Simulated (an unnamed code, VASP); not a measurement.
## One calculation of KNa, two programs

The input INCAR:

```
ALGO = Normal
EDIFF = 1E-6
EDIFFG = -0.04
ENCUT = 600
GGA = PE
IBRION = 2
ISIF = 3
ISMEAR = 0
LASPH = True
LCHARG = False
LREAL = False
LWAVE = False
NELM = 60
NSW = 90
PREC = Accurate
SIGMA = 0.1
```

File KPOINTS:

```
k-points
0
Gamma
  4 6 4
```

The input POSCAR:

```
KNa
1.0
    5.5436300478      0.0000000000      0.0000000000
    0.0000000000      3.6685787081      0.0000000000
    0.0000000000      0.0000000000      5.6600928640
K Na
2 2
Direct
    0.7500000000      0.0000000000      0.6870000000
    0.2500000000      0.0000000000      0.3130000000
    0.7500000000      0.5000000000      0.1880000000
    0.2500000000      0.5000000000      0.8120000000
```

Input for the unnamed code:

```yaml
crystal:
  lattice:
    - [5.5436300478, 0.0, 0.0]
    - [0.0, 3.6685787081, 0.0]
    - [0.0, 0.0, 5.660092864]
  atoms:
    - { symbol: K, position: [0.75, 0.0, 0.687] }
    - { symbol: K, position: [0.25, 0.0, 0.313] }
    - { symbol: Na, position: [0.75, 0.5, 0.188] }
    - { symbol: Na, position: [0.25, 0.5, 0.812] }
basis:
  ecutwfc: 420
kpoints:
  mp_grid: { grid: [4, 6, 4] }
hamiltonian:
  xc: pbe
scf:
  occupations: { method: gaussian, width: 0.1 }
  lower_state_search: "off"
output:
  forces: true
  stress: true
  eigenvalues: true
relax:
  adjacent_minimum: "off"
  f_tol: 0.04
  max_steps: 70
  cell: { stress_tol: 0.4 }
```

Alike in both runs: task relaxation of cell and atoms; functional PBE; k mesh 4 × 6 × 4; occupations gaussian, width 0.1 eV; no spin polarisation.

|  | VASP | unnamed code |
| --- | --- | --- |
| version | VASP 6.6.1 | unnamed code |
| potentials or method | VASP PAW PBE potentials, release 64 (K_sv, Na_pv), cutoff 600 eV | scalar-relativistic, plane waves, PAW |
| valence electrons in the cell | 32 | 36 |

|  | VASP | unnamed code | unnamed code less VASP |
| --- | --- | --- | --- |
| gap on the k mesh at the Fermi level, each at its own relaxed structure (eV) | none | none | - |
| relaxed volume (Å³/atom) | 53.77 | 54.56 | +0.796 |
| relaxed cell length with the largest relative difference (Å) | 4.586 | 4.625 | +0.0388 |

A gap of «none» marks a metal or a gap that the smearing closes. VASP's potentials hold 32 valence electrons a cell and the unnamed code's 36, so a difference there can come from the potentials and not from the codes.

Noted on VASP's run: the volume moved by over 15 %.

Time and hardware:

- unnamed code: 66 s of wall time on 1 thread of an Arm Neoverse V1, started by `dft run input.yaml --threads 1 --pin off --max-ram 2560MiB --backend cpu --events-out ev --progress --plain --runs-dir out`.

Each time is that of a single run on a host shared with other jobs, which can slow it. The unnamed code's time covers its whole relaxation, of 9 steps. The unnamed code was a development build.
